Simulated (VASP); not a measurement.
# HgTe (R3m) in VASP: a series of runs

Runs on HgTe. Level: PBE. Tasks: single point.

Everything below comes from runs of VASP 6.6.1. Logs are shortened: lines on timing, memory, paths and dates and some standing lists are left out, and cuts for length are marked.

## (1) The cell of the first run

The structure is trigonal, space group R3m (No. 160). Conventional cell: a = 4.065 Å, b = 4.065 Å, c = 14.041 Å, α = 90.00°, β = 90.00°, γ = 120.00°. Hg (site symmetry 3m) has 3 Te at 2.62 Å within 3.5 Å. Te (site symmetry 3m) has 3 Hg at 2.62 Å within 3.5 Å.

## (2) Single point, PBE

Input file INCAR:

```
PREC     = Accurate       # precision mode
ENCUT    = 520            # plane-wave cutoff, eV
EDIFF    = 1E-6           # SCF threshold, eV
ISMEAR   = 0              # smearing method
SIGMA    = 0.15           # smearing width, eV
LREAL    = False          # projectors in reciprocal space
LASPH    = True           # aspherical terms in the spheres
NELM     = 100            # most SCF steps
ALGO     = Normal         # electronic algorithm
ISIF     = 2              # what is computed and relaxed
LWAVE    = False          # write WAVECAR
LCHARG   = True           # write CHGCAR
GGA      = PE             # functional
LELF     = True           # ELF
LVHAR    = True         
NBANDS   = 16             # bands
```

Input file KPOINTS:

```
Automatic mesh
0
Gamma
  14 14 14
```

Input file POSCAR:

```
HgTe
1.0
    0.7857430856      3.6604129110      3.6604129110
    3.6604129110      0.7857430856      3.6604129110
    3.6604129110      3.6604129110      0.7857430856
Hg Te
1 1
Direct
    0.0000000000      0.0000000000      0.0000000000
    0.7500000000      0.7500000000      0.7500000000
```

Potentials or basis: VASP PAW PBE potentials, release 64 (Hg, Te).

Command:

```
$ cat potpaw_PBE.64/Hg/POTCAR potpaw_PBE.64/Te/POTCAR > POTCAR
$ mpirun -np 1 vasp_std > vasp.out
```

OUTCAR:

```text
PREC = Accurate
   ENCUT = 520
   EDIFF = 1E-6
   ISMEAR = 0
   LREAL = False
   LASPH = True
   NELM = 100
   ISIF = 2
   GGA = PE

 ion  position               nearest neighbor table
   1  0.000  0.000  0.000-   2 2.62   2 2.62   2 2.62   2 3.51
   2  0.750  0.750  0.750-   1 2.62   1 2.62   1 2.62   1 3.51

  LATTYP: Found a trigonal (rhomboedric) cell.
 ALAT       =     5.2358989252
 COS(alpha) =     0.6985651702

  Lattice vectors:

 A1 = (   0.7857430856,   3.6604129110,   3.6604129110)
 A2 = (   3.6604129110,   0.7857430856,   3.6604129110)
 A3 = (   3.6604129110,   3.6604129110,   0.7857430856)

Analysis of symmetry for initial positions (statically):
=====================================================================
 Subroutine PRICEL returns:
 Original cell was already a primitive cell.

 Routine SETGRP: Setting up the symmetry group for a
 trigonal (rhombohedral) supercell.

 Subroutine GETGRP returns: Found  6 space group operations
 (whereof  6 operations were pure point group operations)
 out of a pool of 12 trial point group operations.

The static configuration has the point symmetry C_3v.

Analysis of symmetry for dynamics (positions and initial velocities):
=====================================================================
 Subroutine PRICEL returns:
 Original cell was already a primitive cell.

 Routine SETGRP: Setting up the symmetry group for a
 trigonal (rhombohedral) supercell.

 Subroutine GETGRP returns: Found  6 space group operations
 (whereof  6 operations were pure point group operations)
 out of a pool of 12 trial point group operations.

The dynamic configuration has the point symmetry C_3v.

 Subroutine INISYM returns: Found  6 space group operations
 (whereof  6 operations are pure point group operations),
 and found     1 'primitive' translations

----------------------------------------------------------------------------------------

                                     Primitive cell

  volume of cell :      66.9905

  direct lattice vectors                    reciprocal lattice vectors
     0.785743086  3.660412911  3.660412911    -0.190791774  0.157074263  0.157074263
     3.660412911  0.785743086  3.660412911     0.157074263 -0.190791774  0.157074263
     3.660412911  3.660412911  0.785743086     0.157074263  0.157074263 -0.190791774

  length of vectors
[... 80 lines left out ...]
   ENCUT  =  520.0 eV  38.22 Ry    6.18 a.u.   9.74  9.74  9.74*2*pi/ulx,y,z
   NELM   =    100;   NELMIN=  2; NELMDL= -5     # of ELM steps
   EDIFF  = 0.1E-05   stopping-criterion for ELM
   LREAL  =      F    real-space projection
   EDIFFG = 0.1E-04   stopping-criterion for IOM
   NSW    =      0    number of steps for IOM
   IBRION =     -1    ionic relax: 0-MD 1-quasi-New 2-CG
   NFREE  =      0    steps in history (QN), initial steepest desc. (CG)
   ISIF   =      2    stress and relaxation
   ISYM   =      2    0-nonsym 1-usesym 2-fastsym
   POTIM  = 0.5000    time-step for ionic-motion
   TEBEG  =    0.0;   TEEND  =   0.0 temperature during run
   PSTRESS=    0.0 pullay stress
   NELECT =      18.0000    total number of electrons
   NUPDOWN=      -1.0000    fix difference up-down
   EMIN   =  10.00;   EMAX   =-10.00  energy-range for DOS
   EFERMI =   0.00;   METHOD = LEGACY
   ISMEAR =     0;   SIGMA  =   0.15  broadening in eV -4-tet -1-fermi 0-gaus
   EFERMI_NEDOS =   21; number of points for ismear=-14 and -15
   IALGO  =     38    algorithm
   IMIX   =      4    mixing-type and parameters
     AMIX     =   0.40;   BMIX     =  1.00
     AMIX_MAG =   1.60;   BMIX_MAG =  1.00
  volume/ion in A,a.u.               =      33.50       226.04
  Fermi-wavevector in a.u.,A,eV,Ry     =   1.056399  1.996305 15.183815  1.115979
  Thomas-Fermi vector in A             =   2.191633
   LORBIT       =      0    0 simple, 1 ext, 2 COOP (PROOUT), +10 PAW based schemes
   GGA     = PE    functional components
   LHFCALC =     F    Hartree Fock is set to
   AEXX    =    0.0000 exact exchange contribution
   IVDW    =     0    specifies the selected vdW correction
   LEPSILON=     F    determine dielectric tensor
   LRPA    =     F    only Hartree local field effects (RPA)
 non-spin polarized calculation
 Gauss-broadening in eV      SIGMA  =   0.15
  energy-cutoff  :      520.00
  volume of cell :       66.99
 maximum number of plane-waves:      1829
   NGX = 19   NGY = 19   NGZ = 19

 number of electron      17.9999999 magnetization

 Free energy of the ion-electron system (eV)
  ---------------------------------------------------
  ext. energy  EPLUGINS =         0.00000000
  ---------------------------------------------------
  free energy    TOTEN  =        -2.51285155 eV

  energy without entropy =       -2.50503948  energy(sigma->0) =       -2.50894551

 E-fermi :   3.6338     XC(G=0):  -8.7460

 val. band max:        3.6334114226   @ k =   0.1429   0.0000   0.0000
 cond. band min:       3.6356554146   @ k =  -0.1429   0.0714   0.0714
 fundamental gap:      0.0022439920
 Fermi energy:         3.6337669000

 k-point     1 :       0.0000    0.0000    0.0000
  band No.  band energies     occupation
      1      -9.2193      2.00000
      2      -4.5198      2.00000
      3      -4.5198      2.00000
      4      -4.2635      2.00000
      5      -3.8637      2.00000
      6      -3.8637      2.00000
[... 433 lines left out ...]
      3      -4.4147      2.00000
      4      -4.1034      2.00000
      5      -3.8939      2.00000
      6      -3.8321      2.00000
[... 8 lines left out ...]
     15      12.8501      0.00000
     16      13.8107      0.00000

 [... further k-points ...]

------------------------ aborting loop because EDIFF is reached ----------------------------------------

  FORCE on cell =-STRESS in cart. coord.  units (eV):
  Direction    XX          YY          ZZ          XY          YZ          ZX
  --------------------------------------------------------------------------------------
  -------------------------------------------------------------------------------------
  Total        4.9286019      4.9286019      4.9286019     -2.5275988     -2.5275988     -2.5275988
  in kB      117.8748899    117.8748899    117.8748899    -60.4513089    -60.4513089    -60.4513089
  external PRESSURE =     117.8748899 kB  Pullay stress =       0.0000000 kB

 VOLUME and BASIS-vectors are now :
 -----------------------------------------------------------------------------
  energy-cutoff  :      520.00
  volume of cell :       66.99
      direct lattice vectors                 reciprocal lattice vectors
     0.785743086  3.660412911  3.660412911    -0.190791774  0.157074263  0.157074263
     3.660412911  0.785743086  3.660412911     0.157074263 -0.190791774  0.157074263
     3.660412911  3.660412911  0.785743086     0.157074263  0.157074263 -0.190791774

 POSITION                                       TOTAL-FORCE (eV/Angst)
 -----------------------------------------------------------------------------------
      0.00000      0.00000      0.00000        -0.844687     -0.844687     -0.844687
      6.07993      6.07993      6.07993         0.844687      0.844687      0.844687
 -----------------------------------------------------------------------------------
    total drift:                                0.000049      0.000049      0.000049

  FREE ENERGIE OF THE ION-ELECTRON SYSTEM (eV)
  ---------------------------------------------------
  free  energy   TOTEN  =        -2.5128515515 eV

  energy  without entropy=       -2.5050394776  energy(sigma->0) =       -2.50894551
```

stdout:

```text
POSCAR found type information on POSCAR HgTe
 POSCAR found :  2 types and       2 ions
 scaLAPACK will be used
 LDA part: xc-table for (Slater+PW92), standard interpolation
 POSCAR, INCAR and KPOINTS ok, starting setup
 FFT: planning ... GRIDC
 FFT: planning ... GRID_SOFT
 FFT: planning ... GRID
 WAVECAR not read
 entering main loop
```

Run time: 4.7 min. Hardware: 1 thread of Intel Xeon Platinum 8488C (Sapphire Rapids), shared host; peak memory 0.48 GiB.

Results:

```
Free energy            : -2.5129 eV
Pressure               : 11.8 GPa
Largest force          : 1.463 eV/Å
Band gap on the k mesh : zero (band 9 reaches 3.87 eV, above the bottom of band 10 at 3.46 eV)
```

Forces in eV/Å, atoms in the order of the input:
```
Hg  -0.845 -0.845 -0.845
Te   0.845  0.845  0.845
```

Levels at points of the mesh, in eV from the Fermi level:
| k point | band 7 | band 8 | band 9 | band 10 | band 11 | band 12 |
| --- | --- | --- | --- | --- | --- | --- |
| (0.00, 0.00, 0.00) | -3.03 | -0.49 | 0.24 | 0.24 | 3.29 | 5.31 |
| (0.50, 0.00, 0.00) | -6.04 | -2.11 | -1.30 | -0.17 | 3.95 | 5.67 |
| (0.50, 0.50, 0.00) | -5.99 | -3.07 | -1.69 | 0.70 | 2.96 | 5.56 |
| (0.50, 0.50, 0.50) | -5.49 | -0.05 | -0.05 | 2.23 | 4.51 | 5.70 |

Caveat: spin-orbit coupling is left out, which moves the levels of the heavy elements; forces of over 1 eV/Å act on the atoms, so gaps and moduli don't describe the material at rest.

[end of part 1 of 2]
